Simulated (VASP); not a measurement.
# B2AsH2 (P4/mmm) in VASP: a series of runs, part 2 of 3

VASP 6.6.1.

**3. Single point, PBE**

This run uses another cell than the first one, of 11.34 Å³/atom.

File INCAR:

```
SYSTEM = B2AsH2
PREC = Accurate
ENCUT = 520
EDIFF = 1E-6
ISMEAR = 0
SIGMA = 0.1
LREAL = .FALSE.
LASPH = .TRUE.
NELM = 100
ALGO = Normal
ISIF = 2
LWAVE = .FALSE.
LCHARG = .FALSE.
GGA = PE
NBANDS = 14
```

File KPOINTS:

```
regular mesh
0
G
  6 6 4
  0 0 0
```

File POSCAR:

```
B2AsH2
1.0
    3.7066116600      0.0000000000      0.0000000000
    0.0000000000      3.7066116600      0.0000000000
    0.0000000000      0.0000000000      4.1272544500
B H As
2 2 1
Direct
    0.0000000000      0.0000000000      0.1499522300
    0.0000000000      0.0000000000      0.8500477700
    0.0000000000      0.5000000000      0.0000000000
    0.5000000000      0.0000000000      0.0000000000
    0.0000000000      0.0000000000      0.5000000000
```

Potentials or basis: VASP PAW PBE potentials, release 64 (B, H, As).

The run is started by

```
$ cat potpaw_PBE.64/B/POTCAR potpaw_PBE.64/H/POTCAR potpaw_PBE.64/As/POTCAR > POTCAR
$ mpirun -np 1 vasp_std > vasp.out
```

OUTCAR:

```text
SYSTEM = B2AsH2
   PREC = Accurate
   ENCUT = 520
   EDIFF = 1E-6
   ISMEAR = 0
   LREAL = .FALSE.
   LASPH = .TRUE.
   NELM = 100
   ISIF = 2
   GGA = PE

 ion  position               nearest neighbor table
   1  0.000  0.000  0.150-   2 1.24   5 1.44
   2  0.000  0.000  0.850-   1 1.24   5 1.44
   3  0.000  0.500  0.000-
   4  0.500  0.000  0.000-
   5  0.000  0.000  0.500-   1 1.44   2 1.44

  LATTYP: Found a simple tetragonal cell.
 ALAT       =     3.7066116600
 C/A-ratio  =     1.1134844512

  Lattice vectors:

 A1 = (   3.7066116600,   0.0000000000,   0.0000000000)
 A2 = (   0.0000000000,   3.7066116600,   0.0000000000)
 A3 = (   0.0000000000,   0.0000000000,   4.1272544500)

Analysis of symmetry for initial positions (statically):
=====================================================================
 Subroutine PRICEL returns:
 Original cell was already a primitive cell.

 Routine SETGRP: Setting up the symmetry group for a
 simple tetragonal supercell.

 Subroutine GETGRP returns: Found 16 space group operations
 (whereof 16 operations were pure point group operations)
 out of a pool of 16 trial point group operations.

The static configuration has the point symmetry D_4h.

Analysis of symmetry for dynamics (positions and initial velocities):
=====================================================================
 Subroutine PRICEL returns:
 Original cell was already a primitive cell.

 Routine SETGRP: Setting up the symmetry group for a
 simple tetragonal supercell.

 Subroutine GETGRP returns: Found 16 space group operations
 (whereof 16 operations were pure point group operations)
 out of a pool of 16 trial point group operations.

The dynamic configuration has the point symmetry D_4h.

 Subroutine INISYM returns: Found 16 space group operations
 (whereof 16 operations are pure point group operations),
 and found     1 'primitive' translations

----------------------------------------------------------------------------------------

                                     Primitive cell

  volume of cell :      56.7042

  direct lattice vectors                    reciprocal lattice vectors
     3.706611660  0.000000000  0.000000000     0.269788176  0.000000000  0.000000000
     0.000000000  3.706611660  0.000000000     0.000000000  0.269788176  0.000000000
     0.000000000  0.000000000  4.127254450     0.000000000  0.000000000  0.242291822

  length of vectors
     3.706611660  3.706611660  4.127254450     0.269788176  0.269788176  0.242291822

  position of ions in fractional coordinates (direct lattice)
     0.000000000  0.000000000  0.149952230
     0.000000000  0.000000000  0.850047770
     0.000000000  0.500000000  0.000000000
     0.500000000  0.000000000  0.000000000
     0.000000000  0.000000000  0.500000000

  ion indices of the primitive-cell ions
   primitive index   ion index
                 1           1
                 2           2
                 3           3
                 4           4
                 5           5

[... 55 lines left out ...]
   total plane-waves  NPLWV =  25088
   dimension x,y,z NGX =    28 NGY =   28 NGZ =   32
   dimension x,y,z NGXF=    56 NGYF=   56 NGZF=   64
   ions per type =               2   2   1
   NGX,Y,Z   is equivalent  to a cutoff of  12.56, 12.56, 12.89 a.u.
   NGXF,Y,Z  is equivalent  to a cutoff of  25.12, 25.12, 25.78 a.u.
 SYSTEM =  B2AsH2
   PREC   = accura    normal or accurate (medium, high low for compatibility)
   ISTART =      0    job   : 0-new  1-cont  2-samecut
   ICHARG =      2    charge: 1-file 2-atom 10-const
   ISPIN  =      1    spin polarized calculation?
   LNONCOLLINEAR =      F non collinear calculations
   LSORBIT =      F    spin-orbit coupling
   LASPH  =      T    aspherical Exc in radial PAW
   ENCUT  =  520.0 eV  38.22 Ry    6.18 a.u.   6.89  6.89  7.67*2*pi/ulx,y,z
   NELM   =    100;   NELMIN=  2; NELMDL= -5     # of ELM steps
   EDIFF  = 0.1E-05   stopping-criterion for ELM
   LREAL  =      F    real-space projection
   EDIFFG = 0.1E-04   stopping-criterion for IOM
   NSW    =      0    number of steps for IOM
   IBRION =     -1    ionic relax: 0-MD 1-quasi-New 2-CG
   NFREE  =      0    steps in history (QN), initial steepest desc. (CG)
   ISIF   =      2    stress and relaxation
   ISYM   =      2    0-nonsym 1-usesym 2-fastsym
   POTIM  = 0.5000    time-step for ionic-motion
   TEBEG  =    0.0;   TEEND  =   0.0 temperature during run
   PSTRESS=    0.0 pullay stress
   NELECT =      13.0000    total number of electrons
   NUPDOWN=      -1.0000    fix difference up-down
   EMIN   =  10.00;   EMAX   =-10.00  energy-range for DOS
   EFERMI =   0.00;   METHOD = LEGACY
   ISMEAR =     0;   SIGMA  =   0.10  broadening in eV -4-tet -1-fermi 0-gaus
   EFERMI_NEDOS =   21; number of points for ismear=-14 and -15
   IALGO  =     38    algorithm
   IMIX   =      4    mixing-type and parameters
     AMIX     =   0.40;   BMIX     =  1.00
     AMIX_MAG =   1.60;   BMIX_MAG =  1.00
  volume/ion in A,a.u.               =      11.34        76.53
  Fermi-wavevector in a.u.,A,eV,Ry     =   1.001961  1.893432 13.659240  1.003926
  Thomas-Fermi vector in A             =   2.134417
   LORBIT       =      0    0 simple, 1 ext, 2 COOP (PROOUT), +10 PAW based schemes
   GGA     = PE    functional components
   LHFCALC =     F    Hartree Fock is set to
   AEXX    =    0.0000 exact exchange contribution
   IVDW    =     0    specifies the selected vdW correction
   LEPSILON=     F    determine dielectric tensor
   LRPA    =     F    only Hartree local field effects (RPA)
 non-spin polarized calculation
 Gauss-broadening in eV      SIGMA  =   0.10
  energy-cutoff  :      520.00
  volume of cell :       56.70
 maximum number of plane-waves:      1542
 NGX is ok and might be reduce to    28

 number of electron      13.0000000 magnetization

 Free energy of the ion-electron system (eV)
  ---------------------------------------------------
  ext. energy  EPLUGINS =         0.00000000
  ---------------------------------------------------
  free energy    TOTEN  =        -8.94160940 eV

  energy without entropy =       -8.93393193  energy(sigma->0) =       -8.93777067

 E-fermi :   2.1715     XC(G=0):  -8.6999

 val. band max:        2.1682832332   @ k =   0.3333   0.0000   0.2500
 cond. band min:       2.2162832065   @ k =   0.1667   0.0000   0.2500
 fundamental gap:      0.0479999733
 Fermi energy:         2.1715456828

 k-point     1 :       0.0000    0.0000    0.0000
  band No.  band energies     occupation
      1     -12.2868      2.00000
      2      -6.4407      2.00000
      3      -5.5582      2.00000
      4      -1.9187      2.00000
      5      -1.9187      2.00000
      6       0.8808      2.00000
      7       2.5065      0.00000
      8       7.0033      0.00000
      9       7.0033      0.00000
     10       7.1199      0.00000
     11       7.1199      0.00000
     12       7.4373      0.00000
     13      11.3894      0.00000
     14      11.6074      0.00000
[... 377 lines left out ...]
      1     -11.2166      2.00000
      2      -8.4143      2.00000
      3      -4.0232      2.00000
      4      -2.9367      2.00000
      5      -1.8525      2.00000
      6       0.4454      2.00000
      7       0.8877      2.00000
      8       2.4175      0.00050
      9       7.9765      0.00000
     10       8.6050      0.00000
     11      11.5010      0.00000
     12      11.5214      0.00000
     13      11.7728      0.00000
     14      12.6145      0.00000

 [... further k-points ...]

------------------------ aborting loop because EDIFF is reached ----------------------------------------

  FORCE on cell =-STRESS in cart. coord.  units (eV):
  Direction    XX          YY          ZZ          XY          YZ          ZX
  --------------------------------------------------------------------------------------
  -------------------------------------------------------------------------------------
  Total       -3.5151595     -3.5151595     96.4567562      0.0000000      0.0000000      0.0000000
  in kB      -99.3207972    -99.3207972   2725.3847130      0.0000000      0.0000000      0.0000000
  external PRESSURE =     842.2477062 kB  Pullay stress =       0.0000000 kB

 VOLUME and BASIS-vectors are now :
 -----------------------------------------------------------------------------
  energy-cutoff  :      520.00
  volume of cell :       56.70
      direct lattice vectors                 reciprocal lattice vectors
     3.706611660  0.000000000  0.000000000     0.269788176  0.000000000  0.000000000
     0.000000000  3.706611660  0.000000000     0.000000000  0.269788176  0.000000000
     0.000000000  0.000000000  4.127254450     0.000000000  0.000000000  0.242291822

 POSITION                                       TOTAL-FORCE (eV/Angst)
 -----------------------------------------------------------------------------------
      0.00000      0.00000      0.61889         0.000000      0.000000     -5.522798
      0.00000      0.00000      3.50836        -0.000000     -0.000000      5.522798
      0.00000      1.85331      0.00000        -0.000000     -0.000000      0.000000
      1.85331      0.00000      0.00000        -0.000000     -0.000000      0.000000
      0.00000      0.00000      2.06363        -0.000000     -0.000000      0.000000
 -----------------------------------------------------------------------------------
    total drift:                                0.000000     -0.000000     -0.000000

  FREE ENERGIE OF THE ION-ELECTRON SYSTEM (eV)
  ---------------------------------------------------
  free  energy   TOTEN  =        -8.9416094021 eV

  energy  without entropy=       -8.9339319332  energy(sigma->0) =       -8.93777067
```

stdout:

```text
POSCAR found type information on POSCAR B H As
 POSCAR found :  3 types and       5 ions
 scaLAPACK will be used
 LDA part: xc-table for (Slater+PW92), standard interpolation
 POSCAR, INCAR and KPOINTS ok, starting setup
 FFT: planning ... GRIDC
 FFT: planning ... GRID_SOFT
 FFT: planning ... GRID
 WAVECAR not read
 entering main loop
```

Run time: 18 s. Hardware: 1 thread of Intel Xeon Platinum 8488C (Sapphire Rapids), shared host; peak memory 0.17 GiB.

Results:

```
Free energy            : -8.9416 eV
Pressure               : 84.2 GPa
Largest force          : 5.523 eV/Å
Band gap on the k mesh : zero (an odd number of electrons rules out a gap without spin polarisation)
```

Forces in eV/Å, atoms in the order of the input:
```
B    0.000  0.000 -5.523
B    0.000  0.000  5.523
H    0.000  0.000  0.000
H    0.000  0.000  0.000
As   0.000  0.000  0.000
```

Levels at points of the mesh, in eV from the Fermi level:
| k point | band 3 | band 4 | band 5 | band 6 | band 7 | band 8 | band 9 | band 10 | band 11 | band 12 |
| --- | --- | --- | --- | --- | --- | --- | --- | --- | --- | --- |
| (0.00, 0.00, 0.00) | -7.73 | -4.09 | -4.09 | -1.29 | 0.33 | 4.83 | 4.83 | 4.95 | 4.95 | 5.27 |
| (0.50, 0.00, 0.00) | -7.53 | -7.50 | -3.84 | -0.04 | 0.35 | 2.77 | 5.15 | 5.16 | 5.78 | 7.40 |
| (0.50, 0.50, 0.00) | -7.29 | -7.17 | -7.17 | 0.73 | 0.73 | 2.79 | 3.17 | 3.17 | 6.55 | 6.55 |
| (0.00, 0.00, 0.50) | -5.21 | -1.95 | -1.95 | -1.56 | -1.56 | -1.01 | 0.77 | 4.34 | 6.77 | 8.82 |
| (0.50, 0.00, 0.50) | -6.19 | -5.11 | -4.02 | -1.73 | -1.28 | 0.25 | 5.80 | 6.43 | 9.33 | 9.35 |
| (0.50, 0.50, 0.50) | -5.88 | -5.88 | -4.97 | -3.55 | -3.55 | 4.85 | 5.10 | 5.92 | 5.92 | 10.04 |

Caveat: the k points lie up to 0.38 Å⁻¹ apart, too coarse for converged energies and pressures of a metal; an odd number of electrons without spin polarisation forces a metal; a magnetic or distorted state may lie lower.

[end of part 2 of 3]

The gap in the log of VASP goes by the Fermi energy; the results here count the filled bands.